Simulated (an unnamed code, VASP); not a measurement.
## Two plane-wave programs on Re

```
CELL_PARAMETERS angstrom
2.76000 0.00000 0.00000
-1.38000 2.39023 0.00000
0.00000 0.00000 4.45000
ATOMIC_POSITIONS crystal
Re 0.33333 0.66667 0.25000
Re 0.66667 0.33333 0.75000
```

Alike in both runs: task relaxation of cell and atoms; functional LDA; k mesh 9 × 9 × 4; occupations gaussian, width 0.1 eV; no spin polarisation.

|  | VASP | unnamed code |
| --- | --- | --- |
| version | VASP 6.6.1 | unnamed code |
| potentials or method | VASP PAW LDA potentials, release 64 (Re), cutoff 600 eV | scalar-relativistic, plane waves, PAW |
| valence electrons in the cell | 14 | 30 |

|  | VASP | unnamed code | unnamed code less VASP |
| --- | --- | --- | --- |
| gap on the k mesh at the Fermi level, each at its own relaxed structure (eV) | none | none | - |
| relaxed volume (Å³/atom) | 14.40 | 14.33 | -0.069 |
| relaxed cell length with the largest relative difference (Å) | 2.743 | 2.738 | -0.0047 |

LDA's correlation is that of Perdew and Zunger in VASP and of Perdew and Wang (1992) in the unnamed code. A gap of «none» marks a metal or a gap that the smearing closes. VASP's potentials hold 14 valence electrons a cell and the unnamed code's 30, so a difference there can come from the potentials and not from the codes.

Spin-orbit coupling is off throughout.

Cost of the runs:

- unnamed code: 2.2 s of wall time on 2 threads of an AMD EPYC 7R13 (Zen 3), started by `dft run input.yaml --threads 2 --pin off --max-ram 32768MiB --backend cpu --events-out ev --progress --plain --runs-dir out`.

Each time is that of a single run on a host shared with other jobs, which can slow it. The unnamed code's time covers its whole relaxation, of 5 steps. The unnamed code was a development build. These times show the scale of the cost.
